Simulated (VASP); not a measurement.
# BN (P6_3/mmc) in VASP: relaxation of the atoms with PBE

Aim: the relaxation of the atoms of BN with PBE.

All numbers are computed with VASP 6.6.1; they aren't measurements. Logs are shortened: lines on timing, memory, paths and dates and some standing lists are left out, and cuts for length are marked.

## Step 1: The cell of the first run

Symmetry: P6_3/mmc, No. 194, hexagonal system. The conventional cell has a = 2.498 Å, b = 2.498 Å, c = 6.636 Å, α = 90.00°, β = 90.00°, γ = 120.00°. B (site symmetry -6m2) has 3 N at 1.44 Å within 1.9 Å. N (site symmetry -6m2) has 3 B at 1.44 Å within 1.9 Å.

## Step 2: Relaxation of the atoms, PBE

INCAR

```
ALGO     = Normal         # electronic algorithm
EDIFF    = 1E-7           # SCF threshold, eV
EDIFFG   = -0.02          # ionic threshold
ENCUT    = 520            # plane-wave cutoff, eV
GGA      = PE             # functional
IBRION   = 2              # ionic algorithm
ISIF     = 2              # what is computed and relaxed
ISMEAR   = -1             # smearing method
LASPH    = True           # aspherical terms in the spheres
LCHARG   = False          # write CHGCAR
LREAL    = False          # projectors in reciprocal space
LWAVE    = False          # write WAVECAR
NELM     = 80             # most SCF steps
NSW      = 80             # ionic steps
PREC     = Accurate       # precision mode
SIGMA    = 0.02           # smearing width, eV
```

KPOINTS

```
k-points
0
Gamma
  13 13 4
```

POSCAR

```
BN
1.0
    2.4982400000      0.0000000000      0.0000000000
   -1.2491200000      2.1635393048      0.0000000000
    0.0000000000      0.0000000000      6.6357000000
B N
2 2
Direct
    0.3333333333      0.6666666667      0.2500000000
    0.6666666667      0.3333333333      0.7500000000
    0.3333333333      0.6666666667      0.7500000000
    0.6666666667      0.3333333333      0.2500000000
```

Potentials or basis: VASP PAW PBE potentials, release 64 (B, N).

Command:

```sh
$ cat potpaw_PBE.64/B/POTCAR potpaw_PBE.64/N/POTCAR > POTCAR
$ mpirun -np 1 vasp_std > vasp.out
```

OUTCAR:

```text
EDIFF = 1E-7
   EDIFFG = -0.02
   ENCUT = 520
   GGA = PE
   IBRION = 2
   ISIF = 2
   ISMEAR = -1
   LASPH = True
   LREAL = False
   NELM = 80
   NSW = 80
   PREC = Accurate

 ion  position               nearest neighbor table
   1  0.333  0.667  0.250-   4 1.44   4 1.44   4 1.44
   2  0.667  0.333  0.750-   3 1.44   3 1.44   3 1.44
   3  0.333  0.667  0.750-   2 1.44   2 1.44   2 1.44
   4  0.667  0.333  0.250-   1 1.44   1 1.44   1 1.44

  LATTYP: Found a hexagonal cell.
 ALAT       =     2.4982400000
 C/A-ratio  =     2.6561499296

  Lattice vectors:

 A1 = (   2.4982400000,   0.0000000000,   0.0000000000)
 A2 = (  -1.2491200000,   2.1635393048,   0.0000000000)
 A3 = (   0.0000000000,   0.0000000000,   6.6357000000)

Analysis of symmetry for initial positions (statically):
=====================================================================
 Subroutine PRICEL returns:
 Original cell was already a primitive cell.

 Routine SETGRP: Setting up the symmetry group for a
 hexagonal supercell.

 Subroutine GETGRP returns: Found 24 space group operations
 (whereof 12 operations were pure point group operations)
 out of a pool of 24 trial point group operations.

The static configuration has the point symmetry D_3d.
 The point group associated with its full space group is D_6h.

Analysis of symmetry for dynamics (positions and initial velocities):
=====================================================================
 Subroutine PRICEL returns:
 Original cell was already a primitive cell.

 Routine SETGRP: Setting up the symmetry group for a
 hexagonal supercell.

 Subroutine GETGRP returns: Found 24 space group operations
 (whereof 12 operations were pure point group operations)
 out of a pool of 24 trial point group operations.

The dynamic configuration has the point symmetry D_3d.
 The point group associated with its full space group is D_6h.

 Subroutine INISYM returns: Found 24 space group operations
 (whereof 12 operations are pure point group operations),
 and found     1 'primitive' translations

----------------------------------------------------------------------------------------

                                     Primitive cell

  volume of cell :      35.8662

  direct lattice vectors                    reciprocal lattice vectors
     2.498240000  0.000000000  0.000000000     0.400281798  0.231102804  0.000000000
[... 104 lines left out ...]
   EFERMI =   0.00;   METHOD = LEGACY
   ISMEAR =    -1;   SIGMA  =   0.02  broadening in eV -4-tet -1-fermi 0-gaus
   EFERMI_NEDOS =   21; number of points for ismear=-14 and -15
   IALGO  =     38    algorithm
   IMIX   =      4    mixing-type and parameters
     AMIX     =   0.40;   BMIX     =  1.00
     AMIX_MAG =   1.60;   BMIX_MAG =  1.00
  volume/ion in A,a.u.               =       8.97        60.51
  Fermi-wavevector in a.u.,A,eV,Ry     =   1.250891  2.363842 21.289433  1.564729
  Thomas-Fermi vector in A             =   2.384864
   LORBIT       =      0    0 simple, 1 ext, 2 COOP (PROOUT), +10 PAW based schemes
   GGA     = PE    functional components
   LHFCALC =     F    Hartree Fock is set to
   AEXX    =    0.0000 exact exchange contribution
   IVDW    =     0    specifies the selected vdW correction
   LEPSILON=     F    determine dielectric tensor
   LRPA    =     F    only Hartree local field effects (RPA)
 conjugate gradient relaxation of ions
 non-spin polarized calculation
  energy-cutoff  :      520.00
  volume of cell :       35.87
 maximum number of plane-waves:       985
 NGX is ok and might be reduce to    20

 number of electron      15.9999997 magnetization

 Free energy of the ion-electron system (eV)
  ---------------------------------------------------
  ext. energy  EPLUGINS =         0.00000000
  ---------------------------------------------------
  free energy    TOTEN  =       -35.14689469 eV

  energy without entropy =      -35.14689469  energy(sigma->0) =      -35.14689469

 E-fermi :   2.8005     XC(G=0): -10.0887

 val. band max:        2.3535652930   @ k =   0.3077   0.3077   0.0000
 cond. band min:       6.6547355867   @ k =   0.4615   0.0769   0.0000
 fundamental gap:      4.3011702937
 Fermi energy:         2.8004879682

 k-point     1 :       0.0000    0.0000    0.0000
  band No.  band energies     occupation
      1     -15.5317      2.00000
      2     -15.2363      2.00000
      3      -3.9420      2.00000
      4      -1.8138      2.00000
      5       0.9861      2.00000
      6       0.9861      2.00000
      7       1.0231      2.00000
      8       1.0231      2.00000
      9       7.5740      0.00000
     10      12.6586      0.00000
     11      13.9159      0.00000
     12      13.9167      0.00000
[... 331 lines left out ...]
 k-point    24 :       0.1538    0.0000    0.2500
  band No.  band energies     occupation
      1     -15.0317      2.00000
      2     -14.8343      2.00000
      3      -3.0569      2.00000
      4      -1.6271      2.00000
      5      -0.7289      2.00000
      6      -0.6938      2.00000
      7       0.2034      2.00000
      8       0.2374      2.00000
      9       8.9905      0.00000
     10      11.7702      0.00000
     11      13.5005      0.00000
     12      13.7290      0.00000

 [... further k-points ...]

------------------------ aborting loop because EDIFF is reached ----------------------------------------

  FORCE on cell =-STRESS in cart. coord.  units (eV):
  Direction    XX          YY          ZZ          XY          YZ          ZX
  --------------------------------------------------------------------------------------
  -------------------------------------------------------------------------------------
  Total        1.4090342      1.4090342      0.6365317      0.0000000     -0.0000000      0.0000000
  in kB       62.9428530     62.9428530     28.4344551      0.0000000     -0.0000000      0.0000000
  external PRESSURE =      51.4400537 kB  Pullay stress =       0.0000000 kB

 VOLUME and BASIS-vectors are now :
 -----------------------------------------------------------------------------
  energy-cutoff  :      520.00
  volume of cell :       35.87
      direct lattice vectors                 reciprocal lattice vectors
     2.498240000  0.000000000  0.000000000     0.400281798  0.231102804  0.000000000
    -1.249120000  2.163539305  0.000000000     0.000000000  0.462205608  0.000000000
     0.000000000  0.000000000  6.635700000     0.000000000  0.000000000  0.150700002

 POSITION                                       TOTAL-FORCE (eV/Angst)
 -----------------------------------------------------------------------------------
     -0.00000      1.44236      1.65892         0.000000     -0.000000      0.000000
      1.24912      0.72118      4.97677        -0.000000      0.000000      0.000000
     -0.00000      1.44236      4.97677         0.000000     -0.000000      0.000000
      1.24912      0.72118      1.65892         0.000000      0.000000      0.000000
 -----------------------------------------------------------------------------------
    total drift:                                0.000000     -0.000000      0.000000

  FREE ENERGIE OF THE ION-ELECTRON SYSTEM (eV)
  ---------------------------------------------------
  free  energy   TOTEN  =       -35.1468946898 eV

  energy  without entropy=      -35.1468946898  energy(sigma->0) =      -35.14689469

 reached required accuracy - stopping structural energy minimisation
```

OSZICAR:

```text
N       E                     dE             d eps       ncg     rms          rms(c)
DAV:   1     0.619229264954E+02    0.61923E+02   -0.85083E+03  1512   0.125E+03
DAV:   2    -0.344701925203E+02   -0.96393E+02   -0.88385E+02  2172   0.264E+02
DAV:   3    -0.387091521069E+02   -0.42390E+01   -0.42142E+01  1924   0.588E+01
DAV:   4    -0.387523189752E+02   -0.43167E-01   -0.43142E-01  1864   0.642E+00
DAV:   5    -0.387529534855E+02   -0.63451E-03   -0.63437E-03  1900   0.762E-01    0.113E+01
DAV:   6    -0.355197096929E+02    0.32332E+01   -0.80630E+00  1768   0.234E+01    0.512E+00
DAV:   7    -0.352267713393E+02    0.29294E+00   -0.51647E-01  1896   0.627E+00    0.315E+00
DAV:   8    -0.351488510472E+02    0.77920E-01   -0.28757E-01  1852   0.416E+00    0.397E-01
DAV:   9    -0.351458725726E+02    0.29785E-02   -0.11646E-02  1784   0.985E-01    0.185E-01
DAV:  10    -0.351467969446E+02   -0.92437E-03   -0.12371E-03  1864   0.311E-01    0.375E-02
DAV:  11    -0.351468972867E+02   -0.10034E-03   -0.19419E-04  1864   0.125E-01    0.273E-02
DAV:  12    -0.351468943265E+02    0.29602E-05   -0.44289E-05  1848   0.591E-02    0.438E-03
DAV:  13    -0.351468945971E+02   -0.27062E-06   -0.16761E-06  1920   0.119E-02    0.967E-04
DAV:  14    -0.351468946898E+02   -0.92717E-07   -0.16689E-07  1696   0.346E-03
   1 F= -.35146895E+02 E0= -.35146895E+02  d E =-.351469E+02
```

Wall time 27 s (1 thread of AMD EPYC 7R13 (Zen 3), shared host); peak memory 0.12 GiB.

What came out:

```
Free energy             : -35.1469 eV
Pressure after relaxing : 5.1 GPa
Band gap on the k mesh  : 4.30 eV (least direct gap 4.68 eV)
```

Final structure:
```xyz
4
Lattice="2.4982 0.0000 0.0000 -1.2491 2.1635 0.0000 0.0000 0.0000 6.6357" Properties=species:S:1:pos:R:3 pbc="T T T"
B     0.0000    1.4424    1.6589
B     1.2491    0.7212    4.9768
N     0.0000    1.4424    4.9768
N     1.2491    0.7212    1.6589
```

Levels at points of the mesh, in eV from the valence-band top:
| k point | band 4 | band 5 | band 6 | band 7 | band 8 | band 9 | band 10 | band 11 | band 12 |
| --- | --- | --- | --- | --- | --- | --- | --- | --- | --- |
| (0.00, 0.00, 0.00) | -4.17 | -1.37 | -1.37 | -1.33 | -1.33 | 5.22 | 10.30 | 11.56 | 11.56 |
| (0.00, 0.00, 0.50) | -5.35 | -1.35 | -1.35 | -1.35 | -1.35 | 7.60 | 7.60 | 11.62 | 11.62 |

Caveat: this functional lacks dispersion, which binds layers or chains, so the pressure and a relaxed spacing across them are unreliable. A k mesh can miss the band edges.
